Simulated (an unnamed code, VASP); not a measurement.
**MgC: VASP beside the unnamed code**

```xyz
4
Lattice="1.8437 -4.1491 0.0000 1.8437 4.1491 0.0000 0.0000 0.0000 2.7207" Properties=species:S:1:pos:R:3 pbc="T T T"
Mg    1.8437   -2.9356    0.6802
Mg    1.8437    2.9356    2.0405
C     1.8437   -0.4494    0.6802
C     1.8437    0.4494    2.0405
```

Alike in both runs: functional PBE; k mesh 14 × 14 × 16; occupations gaussian, width 0.1 eV; no spin polarisation.

The unnamed code relaxed the structure, and its values are those at the end. VASP's run is a single point on that final structure, the one shown.

```csv
,VASP,unnamed code
version,VASP 6.6.1,unnamed code
potentials or method,"VASP PAW PBE potentials, release 64 (Mg_sv, C)","scalar-relativistic, plane waves, PAW"
plane-wave cutoff (eV),840,420
valence electrons in the cell,28,28
```

```csv
,VASP,unnamed code,unnamed code less VASP
gap on the k mesh at the Fermi level (eV),none,none,-
pressure (GPa),-0.2,0.0,+0.21
rms of the force components (eV/Å),0.003,0.000,-0.0030
```

A gap of «none» marks a metal or a gap that the smearing closes.

How long it took:

- unnamed code: 114 s of wall time on 1 thread of an Arm Neoverse V2, started by `dft run input.yaml --threads 1 --pin off --max-ram 2560MiB --backend cpu --events-out ev --progress --plain --runs-dir out`.

Each time is that of a single run on a host shared with other jobs, which can slow it. The unnamed code's time covers its whole relaxation, of 7 steps. The unnamed code was a development build. These times show the scale of the cost.
